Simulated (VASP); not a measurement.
# Nb (Im-3m) in VASP: further runs

Runs on Nb. Level: PBE. Tasks: single point, relaxation of cell and atoms.

Everything below comes from runs of VASP 6.6.1. Logs are shortened: lines on timing, memory, paths and dates and some standing lists are left out, and cuts for length are marked.

### 1 The cell of the first run

The structure is cubic, space group Im-3m (No. 229). The conventional cell has a = 3.311 Å, b = 3.311 Å, c = 3.311 Å, α = 90.00°, β = 90.00°, γ = 90.00°. Within 3.8 Å of Nb (site symmetry m-3m) lie 14 Nb at 2.87 to 3.31 Å.

### 2 Single point, PBE

File INCAR:

```
SYSTEM = Nb
PREC = Accurate
ENCUT = 520
EDIFF = 1E-7
ISMEAR = 0
SIGMA = 0.1
LREAL = .FALSE.
LASPH = .TRUE.
NELM = 80
ALGO = Normal
ISIF = 2
LWAVE = .FALSE.
LCHARG = .FALSE.
GGA = PE
NBANDS = 12
```

File KPOINTS:

```
regular mesh
0
G
  18 18 18
  0 0 0
```

File POSCAR:

```
Nb
1.0
   -1.6555668751      1.6555668751      1.6555668751
    1.6555668751     -1.6555668751      1.6555668751
    1.6555668751      1.6555668751     -1.6555668751
Nb
1
Direct
    0.0000000000      0.0000000000      0.0000000000
```

Potentials or basis: VASP PAW PBE potentials, release 64 (Nb_sv).

The run is started by

```console
$ cat potpaw_PBE.64/Nb_sv/POTCAR > POTCAR
$ mpirun -np 1 vasp_std > vasp.out
```

OUTCAR:

```text
SYSTEM = Nb
   PREC = Accurate
   ENCUT = 520
   EDIFF = 1E-7
   ISMEAR = 0
   LREAL = .FALSE.
   LASPH = .TRUE.
   NELM = 80
   ISIF = 2
   GGA = PE

 ion  position               nearest neighbor table
   1  0.000  0.000  0.000-

  LATTYP: Found a body centered cubic cell.
 ALAT       =     3.3111337502

  Lattice vectors:

 A1 = (  -1.6555668751,   1.6555668751,   1.6555668751)
 A2 = (   1.6555668751,  -1.6555668751,   1.6555668751)
 A3 = (   1.6555668751,   1.6555668751,  -1.6555668751)

Analysis of symmetry for initial positions (statically):
=====================================================================
 Subroutine PRICEL returns:
 Original cell was already a primitive cell.

 Routine SETGRP: Setting up the symmetry group for a
 body centered cubic supercell.

 Subroutine GETGRP returns: Found 48 space group operations
 (whereof 48 operations were pure point group operations)
 out of a pool of 48 trial point group operations.

The static configuration has the point symmetry O_h .

Analysis of symmetry for dynamics (positions and initial velocities):
=====================================================================
 Subroutine PRICEL returns:
 Original cell was already a primitive cell.

 Routine SETGRP: Setting up the symmetry group for a
 body centered cubic supercell.

 Subroutine GETGRP returns: Found 48 space group operations
 (whereof 48 operations were pure point group operations)
 out of a pool of 48 trial point group operations.

The dynamic configuration has the point symmetry O_h .

 Subroutine INISYM returns: Found 48 space group operations
 (whereof 48 operations are pure point group operations),
 and found     1 'primitive' translations

----------------------------------------------------------------------------------------

                                     Primitive cell

  volume of cell :      18.1510

  direct lattice vectors                    reciprocal lattice vectors
    -1.655566875  1.655566875  1.655566875     0.000000000  0.302011358  0.302011358
     1.655566875 -1.655566875  1.655566875     0.302011358  0.000000000  0.302011358
     1.655566875  1.655566875 -1.655566875     0.302011358  0.302011358  0.000000000

  length of vectors
     2.867525943  2.867525943  2.867525943     0.427108558  0.427108558  0.427108558

  position of ions in fractional coordinates (direct lattice)
     0.000000000  0.000000000  0.000000000

  ion indices of the primitive-cell ions
   primitive index   ion index
                 1           1

----------------------------------------------------------------------------------------

 KPOINTS: regular mesh

Automatic generation of k-mesh.
 Grid dimensions read from file:
 generate k-points for:   18   18   18

 Generating k-lattice:

  Cartesian coordinates                     Fractional coordinates (reciprocal lattice)
     0.000000000  0.016778409  0.016778409     0.055555556  0.000000000  0.000000000
     0.016778409  0.000000000  0.016778409     0.000000000  0.055555556  0.000000000
     0.016778409  0.016778409  0.000000000     0.000000000  0.000000000  0.055555556

  Length of vectors
     0.023728253  0.023728253  0.023728253

  Shift w.r.t. Gamma in fractional coordinates (k-lattice)
     0.000000000  0.000000000  0.000000000

 Subroutine IBZKPT returns following result:
 ===========================================

 Found    195 irreducible k-points:

 Following reciprocal coordinates:
            Coordinates               Weight
  0.000000  0.000000  0.000000      1.000000
  0.055556  0.000000  0.000000     12.000000
  0.111111  0.000000  0.000000     12.000000
  0.166667  0.000000  0.000000     12.000000
  0.222222  0.000000  0.000000     12.000000
  0.277778  0.000000  0.000000     12.000000
[... 16 lines left out ...]
  0.333333  0.111111 -0.000000     48.000000
  0.388889  0.111111  0.000000     48.000000
 [... further k-points ...]
   k-points           NKPTS =    195   k-points in BZ     NKDIM =    195   number of bands    NBANDS=     12
   number of dos      NEDOS =    301   number of ions     NIONS =      1
   total plane-waves  NPLWV =  13824
   dimension x,y,z NGX =    24 NGY =   24 NGZ =   24
   dimension x,y,z NGXF=    48 NGYF=   48 NGZF=   48
   ions per type =               1
   NGX,Y,Z   is equivalent  to a cutoff of  13.91, 13.91, 13.91 a.u.
   NGXF,Y,Z  is equivalent  to a cutoff of  27.83, 27.83, 27.83 a.u.
 SYSTEM =  Nb
   PREC   = accura    normal or accurate (medium, high low for compatibility)
   ISTART =      0    job   : 0-new  1-cont  2-samecut
   ICHARG =      2    charge: 1-file 2-atom 10-const
   ISPIN  =      1    spin polarized calculation?
   LNONCOLLINEAR =      F non collinear calculations
   LSORBIT =      F    spin-orbit coupling
   LASPH  =      T    aspherical Exc in radial PAW
   ENCUT  =  520.0 eV  38.22 Ry    6.18 a.u.   5.33  5.33  5.33*2*pi/ulx,y,z
   NELM   =     80;   NELMIN=  2; NELMDL= -5     # of ELM steps
   EDIFF  = 0.1E-06   stopping-criterion for ELM
   LREAL  =      F    real-space projection
   EDIFFG = 0.1E-05   stopping-criterion for IOM
   NSW    =      0    number of steps for IOM
   IBRION =     -1    ionic relax: 0-MD 1-quasi-New 2-CG
   NFREE  =      0    steps in history (QN), initial steepest desc. (CG)
   ISIF   =      2    stress and relaxation
   ISYM   =      2    0-nonsym 1-usesym 2-fastsym
   POTIM  = 0.5000    time-step for ionic-motion
   TEBEG  =    0.0;   TEEND  =   0.0 temperature during run
   PSTRESS=    0.0 pullay stress
   NELECT =      13.0000    total number of electrons
   NUPDOWN=      -1.0000    fix difference up-down
   EMIN   =  10.00;   EMAX   =-10.00  energy-range for DOS
   EFERMI =   0.00;   METHOD = LEGACY
   ISMEAR =     0;   SIGMA  =   0.10  broadening in eV -4-tet -1-fermi 0-gaus
   EFERMI_NEDOS =   21; number of points for ismear=-14 and -15
   IALGO  =     38    algorithm
   IMIX   =      4    mixing-type and parameters
     AMIX     =   0.40;   BMIX     =  1.00
     AMIX_MAG =   1.60;   BMIX_MAG =  1.00
  volume/ion in A,a.u.               =      18.15       122.49
  Fermi-wavevector in a.u.,A,eV,Ry     =   1.464724  2.767928 29.190175  2.145417
  Thomas-Fermi vector in A             =   2.580666
   LORBIT       =      0    0 simple, 1 ext, 2 COOP (PROOUT), +10 PAW based schemes
   GGA     = PE    functional components
   LHFCALC =     F    Hartree Fock is set to
   AEXX    =    0.0000 exact exchange contribution
   IVDW    =     0    specifies the selected vdW correction
   LEPSILON=     F    determine dielectric tensor
   LRPA    =     F    only Hartree local field effects (RPA)
 non-spin polarized calculation
 Gauss-broadening in eV      SIGMA  =   0.10
  energy-cutoff  :      520.00
  volume of cell :       18.15
 maximum number of plane-waves:       500
 NGX is ok and might be reduce to    24
   NGX = 11   NGY = 11   NGZ = 11

 number of electron      13.0000000 magnetization

 Free energy of the ion-electron system (eV)
  ---------------------------------------------------
  ext. energy  EPLUGINS =         0.00000000
  ---------------------------------------------------
  free energy    TOTEN  =       -10.21982527 eV

  energy without entropy =      -10.21143433  energy(sigma->0) =      -10.21562980

 E-fermi :  11.0519     XC(G=0): -12.4610

 val. band max:       11.0457408329   @ k =   0.3333   0.2222   0.0000
 cond. band min:      11.0579873325   @ k =   0.2778   0.0556  -0.0000
 fundamental gap:      0.0122464996
 Fermi energy:        11.0519253106

 k-point     1 :       0.0000    0.0000    0.0000
  band No.  band energies     occupation
      1     -43.3102      2.00000
      2     -18.6233      2.00000
      3     -18.6233      2.00000
      4     -18.6233      2.00000
      5       5.1398      2.00000
      6      11.4385      0.00000
      7      11.4385      0.00000
      8      11.4385      0.00000
      9      14.3226      0.00000
     10      14.3226      0.00000
     11      25.2702      0.00000
     12      25.2702      0.00000

 k-point     2 :       0.0556    0.0000    0.0000
  band No.  band energies     occupation
      1     -43.3032      2.00000
      2     -18.6665      2.00000
      3     -18.6365      2.00000
      4     -18.6237      2.00000
      5       5.2666      2.00000
      6      11.3601      0.00001
      7      11.4205      0.00000
      8      11.5592      0.00000
      9      14.2001      0.00000
     10      14.3226      0.00000
     11      25.3751      0.00000
     12      25.4954      0.00000

 k-point     3 :       0.1111    0.0000    0.0000
  band No.  band energies     occupation
      1     -43.2830      2.00000
      2     -18.7892      2.00000
      3     -18.6740      2.00000
      4     -18.6247      2.00000
      5       5.6310      2.00000
      6      11.1436      0.19477
      7      11.3445      0.00004
      8      11.9171      0.00000
      9      13.9376      0.00000
     10      14.3292      0.00000
     11      25.6324      0.00000
     12      26.1267      0.00000
[... 286 lines left out ...]
 k-point    23 :       0.3333    0.1111   -0.0000
  band No.  band energies     occupation
      1     -43.0922      2.00000
      2     -19.7734      2.00000
      3     -19.0355      2.00000
      4     -18.6906      2.00000
      5       7.8474      2.00000
      6       9.6874      2.00000
      7      11.5775      0.00000
      8      14.0911      0.00000
      9      15.0837      0.00000
     10      16.9128      0.00000
     11      23.5731      0.00000
     12      24.3574      0.00000

 k-point    24 :       0.3889    0.1111    0.0000
  band No.  band energies     occupation
      1     -43.0724      2.00000
      2     -19.8648      2.00000
      3     -19.0791      2.00000
      4     -18.6926      2.00000
      5       7.7623      2.00000
      6       9.5665      2.00000
      7      12.1593      0.00000
      8      14.2066      0.00000
      9      15.2744      0.00000
     10      17.7360      0.00000
     11      22.8830      0.00000
     12      23.5898      0.00000

 [... further k-points ...]
[... 5 lines left out ...]
  --------------------------------------------------------------------------------------
  -------------------------------------------------------------------------------------
  Total       -0.0355789     -0.0355789     -0.0355789      0.0000000     -0.0000000      0.0000000
  in kB       -3.1405262     -3.1405262     -3.1405262      0.0000000     -0.0000000      0.0000000
  external PRESSURE =      -3.1405262 kB  Pullay stress =       0.0000000 kB

 VOLUME and BASIS-vectors are now :
 -----------------------------------------------------------------------------
  energy-cutoff  :      520.00
  volume of cell :       18.15
      direct lattice vectors                 reciprocal lattice vectors
    -1.655566875  1.655566875  1.655566875     0.000000000  0.302011358  0.302011358
     1.655566875 -1.655566875  1.655566875     0.302011358  0.000000000  0.302011358
     1.655566875  1.655566875 -1.655566875     0.302011358  0.302011358  0.000000000

 POSITION                                       TOTAL-FORCE (eV/Angst)
 -----------------------------------------------------------------------------------
      0.00000      0.00000      0.00000         0.000000     -0.000000      0.000000
 -----------------------------------------------------------------------------------
    total drift:                                0.000000      0.000000      0.000000

  FREE ENERGIE OF THE ION-ELECTRON SYSTEM (eV)
  ---------------------------------------------------
  free  energy   TOTEN  =       -10.2198252695 eV

  energy  without entropy=      -10.2114343278  energy(sigma->0) =      -10.21562980
```

Run time: 17 s. Hardware: 1 thread of Intel Xeon Platinum 8481C at 2.70GHz (Sapphire Rapids), shared host; peak memory 0.17 GiB.

Results:

| Property | Result |
| --- | --- |
| Free energy | -10.2198 eV |
| Pressure | -0.3 GPa |

### 3 Relaxation of cell and atoms, PBE

File INCAR:

```
PREC     = Accurate       # precision mode
ENCUT    = 600            # plane-wave cutoff, eV
EDIFF    = 1E-6           # SCF threshold, eV
ISMEAR   = 0              # smearing method
SIGMA    = 0.1            # smearing width, eV
LREAL    = False          # projectors in reciprocal space
LASPH    = True           # aspherical terms in the spheres
NELM     = 60             # most SCF steps
ALGO     = Fast           # electronic algorithm
ISIF     = 3              # what is computed and relaxed
LWAVE    = False          # write WAVECAR
LCHARG   = False          # write CHGCAR
GGA      = PE             # functional
IBRION   = 2              # ionic algorithm
NSW      = 80             # ionic steps
EDIFFG   = -0.01          # ionic threshold
```

File KPOINTS:

```
regular mesh
0
Gamma
  18 18 18
```

File POSCAR:

```
Nb
1.0
   -1.6549609022      1.6549609022      1.6549609022
    1.6549609022     -1.6549609022      1.6549609022
    1.6549609022      1.6549609022     -1.6549609022
Nb
1
Direct
    0.0000000000      0.0000000000      0.0000000000
```

Potentials or basis: VASP PAW PBE potentials, release 64 (Nb_sv).

The run is started by

```console
$ cat potpaw_PBE.64/Nb_sv/POTCAR > POTCAR
$ mpirun -np 1 vasp_std > vasp.out
```

Run time: 47 s. Hardware: 1 thread of Intel Xeon Platinum 8259CL at 2.50GHz (Skylake/Cascade Lake), shared host; peak memory 0.17 GiB.

Results (log left out):

```yaml
Free_energy: -10.2198 eV
Pressure_after_relaxing: 0.0 GPa
```

Final structure:
```
Nb
1.0
    -1.65496    1.65496    1.65496
     1.65496   -1.65496    1.65496
     1.65496    1.65496   -1.65496
Nb
1
Direct
  0.00000 0.00000 0.00000
```

Levels at points of the mesh, in eV from the Fermi level:
```tsv
k point	band 2	band 3	band 4	band 5	band 6	band 7	band 8	band 9	band 10
(0.00, 0.00, 0.00)	-29.67	-29.67	-29.67	-5.92	0.39	0.39	0.39	3.27	3.27
(0.50, 0.00, 0.00)	-31.00	-30.09	-29.68	-3.68	-1.62	2.27	3.30	3.98	6.34
(0.50, 0.50, 0.50)	-30.58	-30.58	-30.58	-3.66	-3.66	5.58	5.58	5.64	9.04
```

Caveat: the relaxation stopped at its first step, so nothing moved.
